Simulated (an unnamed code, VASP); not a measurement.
One calculation of Al2GaP3, two programs

```
Al Ga P
1.0
    -1.94783    1.94783    8.25641
     1.94783   -1.94783    8.25641
     1.94783    1.94783   -8.25641
Al Ga P
2 1 3
Direct
  0.66667 0.66667 0.00000
  0.33333 0.33333 0.00000
  0.00000 0.00000 0.00000
  0.41630 0.91630 0.50000
  0.08370 0.58370 0.50000
  0.75000 0.25000 0.50000
```

Alike in both runs: functional PBE; k mesh 10 × 10 × 10; no spin polarisation.

The unnamed code relaxed the structure, and its values are those at the end. VASP's run is a single point on that final structure, the one shown.

|  | VASP | unnamed code |
| --- | --- | --- |
| version | VASP 6.6.1 | unnamed code |
| potentials or method | VASP PAW PBE potentials, release 64 (Al, Ga_d, P) | scalar-relativistic, plane waves, PAW |
| plane-wave cutoff (eV) | 500 | 420 |
| occupations | gaussian, width 0.01 eV | fixed |
| valence electrons in the cell | 34 | 34 |

```tsv
	VASP	unnamed code	unnamed code less VASP
gap on the k mesh at the Fermi level (eV)	1.64	1.64	+0.001
least direct gap on the mesh (eV)	1.84	1.84	+0.002
pressure (GPa)	-0.1	0.0	+0.08
```

Cost of the runs:

|  | unnamed code | VASP |
| --- | --- | --- |
| wall time | 48 s | not given |
| run on | 1 thread | 1 core |
| processor | Intel Xeon 6975P-C (Granite Rapids) | virtual AMD Turin |
| launch command | `dft run input.yaml --threads 1 --pin off --max-ram 2560MiB --backend cpu --events-out ev --progress --plain --runs-dir out` | `mpirun -np 1 vasp_std > vasp.out` |

Each time is that of a single run on a host shared with other jobs, which can slow it. The unnamed code's time covers its whole relaxation, of 3 steps. The unnamed code was a development build.
